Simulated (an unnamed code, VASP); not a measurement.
**One calculation of InAs, two programs**

```
In As
1.0
     4.39700    0.00000    0.00000
    -2.19850    3.80791    0.00000
     0.00000    0.00000   28.00000
In As
1 1
Direct
  0.33333 0.66667 0.51280
  0.66667 0.33333 0.48720
```

Alike in both runs: task single point; functional PBE; dispersion D3(BJ); k mesh 9 × 9 × 1; occupations gaussian, width 0.01 eV; no spin polarisation.

|  | VASP | unnamed code |
| --- | --- | --- |
| version | VASP 6.6.1 | unnamed code |
| potentials or method | VASP PAW PBE potentials, release 64 (In_d, As), cutoff 400 eV | scalar-relativistic, plane waves, PAW |
| valence electrons in the cell | 18 | 28 |

```csv
,VASP,unnamed code,unnamed code less VASP
gap on the k mesh at the Fermi level (eV),0.78,0.78,+0.006
least direct gap on the mesh (eV),0.78,0.78,+0.006
rms of the force components (eV/Å),0.121,0.122,+0.0018
```

Atom by atom the forces differ by 0.002 eV/Å (rms over components). VASP's potentials hold 18 valence electrons a cell and the unnamed code's 28, so a difference there can come from the potentials and not from the codes.

How long it took:

- unnamed code: 9.4 s of wall time on 1 thread of an Intel Xeon Platinum 8488C (Sapphire Rapids), started by `dft run input.yaml --threads 1 --pin off --max-ram 3072MiB --backend cpu --events-out ev --progress --plain --runs-dir out`.

Each run was timed once on a shared host, so it is rough. A run may also have computed things that aren't shown. The unnamed code was a development build. These times show the scale of the cost.
